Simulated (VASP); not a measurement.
Input of a VASP 6.6.1 run:

POSCAR

```
BiTe
1.0
    2.4545891627      1.4171577138      3.3609455389
   -2.4545891627      1.4171577138      3.3609455389
    0.0000000000     -2.8343154277      3.3609455389
Bi Te
1 1
Direct
    0.5000000000      0.5000000000      0.5000000000
    0.0000000000      0.0000000000      0.0000000000
```

The input INCAR.step1:

```
SYSTEM = BiTe
ALGO     = Normal         ! electronic algorithm
EDIFF    = 1E-4           ! SCF threshold, eV
ENCUT    = 520            ! plane-wave cutoff, eV
GGA      = PE             ! functional
ISMEAR   = -1             ! smearing method
LASPH    = .TRUE.         ! aspherical terms in the spheres
LCHARG   = .FALSE.        ! write CHGCAR
LREAL    = .FALSE.        ! projectors in reciprocal space
LWAVE    = .TRUE.         ! write WAVECAR
NBANDS   = 18             ! bands
NELM     = 80             ! most SCF steps
PREC     = Accurate       ! precision mode
SIGMA    = 0.03           ! smearing width, eV
```

Contents of INCAR.step2:

```
SYSTEM = BiTe
ALGO     = Normal         ! electronic algorithm
EDIFF    = 1E-8           ! SCF threshold, eV
ENCUT    = 520            ! plane-wave cutoff, eV
ISIF     = 2              ! what is computed and relaxed
ISMEAR   = -1             ! smearing method
ISTART   = 1            
LASPH    = .TRUE.         ! aspherical terms in the spheres
LCHARG   = .FALSE.        ! write CHGCAR
LEFG     = .TRUE.       
LMIXTAU  = .TRUE.       
LREAL    = .FALSE.        ! projectors in reciprocal space
LWAVE    = .FALSE.        ! write WAVECAR
METAGGA  = R2SCAN         ! meta-GGA
NBANDS   = 18             ! bands
NELM     = 80             ! most SCF steps
PREC     = Accurate       ! precision mode
SIGMA    = 0.03           ! smearing width, eV
```

The input KPOINTS:

```
k-points
0
G
  11 11 11
  0 0 0
```

Potentials or basis: VASP PAW PBE potentials, release 64 (Bi_d, Te).

Launch:

```bash
$ cat potpaw_PBE.64/Bi_d/POTCAR potpaw_PBE.64/Te/POTCAR > POTCAR
$ cp INCAR.step1 INCAR
$ mpirun -np 1 vasp_std > vasp.out
$ cp INCAR.step2 INCAR
$ mpirun -np 1 vasp_std > vasp.out
```

(1) Estimate the pressure.

(2) Estimate the band gap on the k mesh.

Answers

(1) -2.6 GPa.

(2) zero (an odd number of electrons rules out a gap without spin polarisation).

Caveat: without QUAD_EFG the Cq values of the log hold for a quadrupole moment of 1 mb, not for the nuclei; the PAW data sets were made with another functional, which shifts forces and pressure a little; spin-orbit coupling is left out, which moves the levels of the heavy elements; an odd number of electrons without spin polarisation forces a metal; a magnetic or distorted state may lie lower.

Time and hardware: the VASP run behind this (2 atoms in its input) took 4.7 min on one MPI rank of Intel Xeon 6975P-C (Granite Rapids). The host was shared with other jobs, which can slow a run.
